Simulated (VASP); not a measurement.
Set up this calculation in VASP 6.6.1, as the native input.

- Task: single point
- Functional: PBE
- Dispersion: D3(BJ)
- Potentials or basis: VASP PAW PBE potentials, release 64 (Si)
- Cutoff: 400 eV
- k mesh: 9 × 9 × 1
- Occupations: gaussian, width 0.1 eV
- Spin: no spin polarisation
- Dipole correction: yes
- Further INCAR settings: ALGO = Normal; EDIFF = 1e-06; NBANDS = 11; NELMDL = -8

The structure of Si lies in POSCAR:

```
Si
1.0
    3.8475254730      0.0000000000      0.0000000000
   -1.9237627365      3.3320548013      0.0000000000
    0.0000000000      0.0000000000     18.4415958255
Si
2
Direct
    0.3333333333      0.6666666667      0.2695427207
    0.6666666667      0.3333333333      0.2440135899
```

These files were run (other wordings do the same):

INCAR

```
ALGO = Normal
DIPOL = 0.5 0.5 0.257
EDIFF = 1E-6
ENCUT = 400
GGA = PE
GGA_COMPAT = F
IDIPOL = 3
ISIF = 2
ISMEAR = 0
IVDW = 12
LASPH = T
LCHARG = F
LDIPOL = T
LREAL = F
LWAVE = F
NBANDS = 11
NELM = 120
NELMDL = -8
PREC = Accurate
SIGMA = 0.1
```

KPOINTS

```
k-points
0
Gamma
  9 9 1
```

Potentials or basis: VASP PAW PBE potentials, release 64 (Si).

Run with:

```bash
$ cat potpaw_PBE.64/Si/POTCAR > POTCAR
$ mpirun -np 1 vasp_std > vasp.out
```

It gave:

```yaml
Band_gap_on_the_k_mesh: zero (filled and empty bands touch)
Dispersion_energy_per_atom: -0.191 eV
```

It took 23 s on 1 thread of AMD EPYC 9R45 96-Core Processor (Zen 5), on a shared host, peak memory 0.24 GiB.
